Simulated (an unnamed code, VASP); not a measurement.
Two plane-wave programs on MnO

Contents of INCAR:

```
SYSTEM = MnO
ALGO = Normal
EDIFF = 1E-7
ENCUT = 520
GGA = PE
ISIF = 2
ISMEAR = -1
ISPIN = 2
IVDW = 12
LASPH = .True.
LCHARG = .False.
LMAXMIX = 4
LORBIT = 11
LREAL = .False.
LWAVE = .False.
MAGMOM = 4 0
NBANDS = 20
NELM = 150
PREC = Accurate
SIGMA = 0.05
```

The input KPOINTS:

```
k-points
0
Gamma
  10 10 10
  0 0 0
```

POSCAR

```
MnO
1.0
    0.0000000000      2.1938512115      2.1938512115
    2.1938512115      0.0000000000      2.1938512115
    2.1938512115      2.1938512115      0.0000000000
Mn O
1 1
Direct
    0.0000000000      0.0000000000      0.0000000000
    0.5000000000      0.5000000000      0.5000000000
```

Contents of input.yaml:

```yaml
crystal:
  lattice:
    - [0.0, 2.1938512115, 2.1938512115]
    - [2.1938512115, 0.0, 2.1938512115]
    - [2.1938512115, 2.1938512115, 0.0]
  atoms:
    - { symbol: Mn, position: [0.0, 0.0, 0.0], spin: 4.0 }
    - { symbol: O, position: [0.5, 0.5, 0.5] }
hamiltonian:
  xc: pbe
  pseudopotentials: { kind: paw }
  dispersion: d3bj
magnetization:
  spin_polarized: true
kpoints:
  mp_grid: { grid: [10, 10, 10] }
scf:
  occupations: { method: fermi_dirac, width: 0.05 }
output:
  forces: true
  stress: true
  eigenvalues: true
```

Alike in both runs: task single point; functional PBE; dispersion D3(BJ); k mesh 10 × 10 × 10; occupations fermi-dirac, width 0.05 eV; collinear spin.

|  | VASP | unnamed code |
| --- | --- | --- |
| version | VASP 6.6.1 | unnamed code |
| potentials or method | VASP PAW PBE potentials, release 64 (Mn_pv, O) | unnamed-code PAW |
| plane-wave cutoff (eV) | 520 | 420 |
| valence electrons in the cell | 19 | 21 |

|  | VASP | unnamed code | unnamed code less VASP |
| --- | --- | --- | --- |
| gap on the k mesh at the Fermi level (eV) | none | none | - |
| pressure (GPa) | 1.5 | 1.2 | -0.27 |
| net moment per atom (μB) | 2.33 | 2.33 | 0.000 |
| size of the moment on the site where the two differ most (μB) | 4.24 | 3.94 | -0.299 |

Site moments also hang on the region over which each program counts them. A gap of «none» marks a metal or a gap that the smearing closes. VASP's potentials hold 19 valence electrons a cell and the unnamed code's 21, so a difference there can come from the potentials and not from the codes.

Time and hardware:

|  | VASP | unnamed code |
| --- | --- | --- |
| wall time | not given | 2.4 s |
| run on | 1 core | 2 threads |
| processor | Intel Xeon 6975P-C (Granite Rapids) | AMD EPYC 7B13 (Zen 3) |
| launch command | `mpirun -np 1 vasp_std > vasp.out` | `dft run input.yaml --threads 2 --pin off --max-ram 5120MiB --backend cpu --events-out ev --progress --plain --runs-dir out` |

Each time is that of a single run on a shared host, so it is rough. A run may also have computed things that aren't shown. The unnamed code was a development build. These times show the scale of the cost.
